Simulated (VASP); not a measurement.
A run of VASP 6.6.1 is set up as follows.

Contents of INCAR:

```
PREC = Accurate ; ENCUT = 420
EDIFF = 1E-6 ; ISMEAR = 0
SIGMA = 0.02 ; LREAL = F
LASPH = T ; NELM = 120
ALGO = Normal ; ISIF = 2
LWAVE = F ; LCHARG = T
LDIPOL = T ; IDIPOL = 3
DIPOL = 0.5 0.5 0.500 ; GGA = PE
LELF = T ; LVHAR = T
LVACPOTAV = T ; NBANDS = 11
GGA_COMPAT = F ; NELMDL = -8
```

The input KPOINTS:

```
regular mesh
0
Gamma
  12 12 1
```

File POSCAR:

```
BP
1.0
    3.2210000000      0.0000000000      0.0000000000
   -1.6105000000      2.7894678256      0.0000000000
    0.0000000000      0.0000000000     28.0000000000
B P
1 1
Direct
    0.3333333333      0.6666666667      0.5051071429
    0.6666666667      0.3333333333      0.4948928571
```

Potentials or basis: VASP PAW PBE potentials, release 64 (B, P).

Command:

```sh
$ cat potpaw_PBE.64/B/POTCAR potpaw_PBE.64/P/POTCAR > POTCAR
$ mpirun -np 1 vasp_std > vasp.out
```

Question: What does it give for the band gap on the k mesh?

Answer: 1.07 eV.

Question: Estimate the largest force.

Answer: 0.874 eV/Å.

Forces on the atoms (eV/Å):
```
B    0.000  0.000 -0.874
P    0.000  0.000  0.874
```

Run time: the PBE single point behind this (2 atoms in its input) took 34 s of wall time on one MPI rank of Intel Xeon 6975P-C (Granite Rapids). The host was shared with other jobs.
